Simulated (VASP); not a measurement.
# YbSn2Au2: single point with r2SCAN

The system is YbSn2Au2.

```
CELL_PARAMETERS angstrom
0.00000 4.58470 0.00000
4.58470 0.00000 0.00000
2.29235 2.29235 -5.37395
ATOMIC_POSITIONS crystal
Au 0.75000 0.25000 0.50000
Au 0.25000 0.75000 0.50000
Yb 0.00000 0.00000 0.00000
Sn 0.37500 0.37500 0.25000
Sn 0.62500 0.62500 0.75000
```

```json
{"Program": "VASP 6.6.1", "Task": "single point", "Functional": "r2SCAN", "Potentials or basis": "VASP PAW PBE potentials, release 64 (Au, Yb, Sn_d)", "Cutoff": "520 eV", "k mesh": "6 × 6 × 6", "Occupations": "fermi-dirac, width 0.1 eV", "Spin": "no spin polarisation"}
```

```yaml
Pressure: 7.2 GPa
Largest_force: 0.436 eV/Å
Band_gap_on_the_k_mesh: zero (band 37 reaches 8.85 eV, above the bottom of band 38 at 7.17 eV)
```

Forces in eV/Å, atoms in the order of the input:
```
Au   0.000  0.000  0.000
Au   0.000  0.000  0.000
Yb   0.000  0.000  0.000
Sn   0.000  0.000  0.436
Sn   0.000  0.000 -0.436
```

Stress tensor (GPa, compression positive):
```
7.11 0.00 0.00
0.00 7.11 0.00
0.00 0.00 7.32
```

Levels at points of the mesh, in eV from the Fermi level:
| k point | band 33 | band 34 | band 35 | band 36 | band 37 | band 38 | band 39 | band 40 | band 41 | band 42 |
| --- | --- | --- | --- | --- | --- | --- | --- | --- | --- | --- |
| (0.00, 0.00, 0.00) | -0.51 | -0.48 | -0.48 | -0.47 | 0.32 | 0.43 | 1.21 | 1.21 | 2.28 | 3.50 |
| (0.50, 0.00, 0.00) | -0.49 | -0.48 | -0.48 | -0.46 | 0.95 | 1.58 | 1.78 | 2.06 | 2.47 | 3.05 |
| (0.50, 0.50, 0.00) | -0.51 | -0.51 | -0.49 | -0.49 | -0.47 | -0.46 | 2.51 | 2.69 | 3.03 | 4.54 |
| (0.00, 0.00, 0.50) | -0.50 | -0.49 | -0.44 | -0.44 | 0.55 | 2.25 | 2.39 | 3.28 | 3.28 | 3.36 |

Run time: 40 min on 1 thread of Oxide Virtual Turin-like Processor, on a shared host, peak memory 0.34 GiB.

Caveat: the PAW data sets were made with another functional, which shifts forces and pressure a little; spin-orbit coupling is left out, which moves the levels of the heavy elements; without U or exact exchange the f levels are misplaced, which can close gaps and shift moments and volumes. Spin polarisation is off, so any magnetic state and its effect on volume and gap are missing.
